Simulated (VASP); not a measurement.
Ir:

```
CELL_PARAMETERS angstrom
12.23846 0.00000 0.00000
0.00000 2.23343 0.00000
0.00000 0.00000 7.19300
ATOMIC_POSITIONS crystal
Ir 0.25000 0.00000 0.16399
Ir 0.75000 0.00000 0.83601
```

Base run:

| Property | Result |
| --- | --- |
| Program | VASP 6.6.1 |
| Functional | PBEsol |
| Dispersion | D4 |
| Potentials or basis | VASP PAW PBE potentials, release 64 (Ir) |
| Cutoff | 500 eV |
| k mesh | 2 × 8 × 3 |
| Occupations | methfessel-paxton, width 0.3 eV |
| Spin | no spin polarisation |

Its results: band gap on the k mesh zero (bands 9 and 10 overlap by 3.06 eV); pressure 0.9 GPa; largest force 0.004 eV/Å.

Task: The run is repeated on the same cell with these changes: k mesh from 2 × 8 × 3 to 2 × 6 × 2. What comes out?

Result: Band gap on the k mesh zero (bands 9 and 10 overlap by 3.05 eV); pressure -0.2 GPa; largest force 0.004 eV/Å.

Caveats: some runs use coarse meshes; the PAW data sets were made with another functional, which shifts forces and pressure a little; spin-orbit coupling is left out, which moves the levels of the heavy elements.

Run times: of two timed runs behind this (PBEsol+D4 single point; inputs of 2 atoms), the shorter took 21 s of wall time and the longer 30 s, on one MPI rank of Intel Xeon 8481C. Launch command: `mpirun -np 1 vasp_std > vasp.out`. The hosts were shared, so the times are rough.
